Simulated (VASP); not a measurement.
Runs of VASP 6.6.1 on NaW. The structure is that of space group P4/mmm (No. 123), or close to it. The cells are those of the table. The cell was generated, and may not be a known phase.

```csv
task,cell,k mesh,cutoff (eV),gap on the mesh (eV),pressure (GPa),relaxed volume (Å³/atom)
relaxation of cell and atoms,"relaxed from a = 2.598, b = 2.598, c = 5.971 Å, 2 atoms",22 × 22 × 10,600,none,0.0,(a)
single point,"a = 2.598, b = 2.598, c = 5.971 Å, 2 atoms",6 × 6 × 4,520,none,0.1,-
relaxation of cell and atoms,"relaxed from a = 2.672, b = 2.672, c = 5.986 Å, 2 atoms",6 × 6 × 4,600,none,0.0,20.14
single point,"a = 2.672, b = 2.672, c = 5.986 Å, 2 atoms",4 × 4 × 4,520,none,0.1,-
single point,"a = 2.611, b = 2.611, c = 5.967 Å, 2 atoms",22 × 22 × 10,520,none,0.2,-
```

Alike in all rows: level PBE; potentials or basis VASP PAW PBE potentials, release 64 (Na_pv, W_sv); no spin polarisation; smearing gaussian 0.1 eV.

Fill in the values left out.

(a) 20.38.

Caveats: some runs use coarse meshes; spin-orbit coupling is left out, which moves the levels of the heavy elements.

A k mesh can miss the band edges, and the runs leave out spin-orbit coupling on W.

A gap of «none» marks levels without a gap at the run's occupations.

Wall time of the runs with 2 atoms in the input: PBE single point (3 runs), 5.6 s to 2 min each; PBE cell relaxation (2 runs), 24 s to 3.9 min each. They ran on one MPI rank of Intel Xeon 6975P-C (Granite Rapids). Launch command: `mpirun -np 1 vasp_std > vasp.out`. This isn't a like-for-like benchmark. The hosts were shared with other jobs.
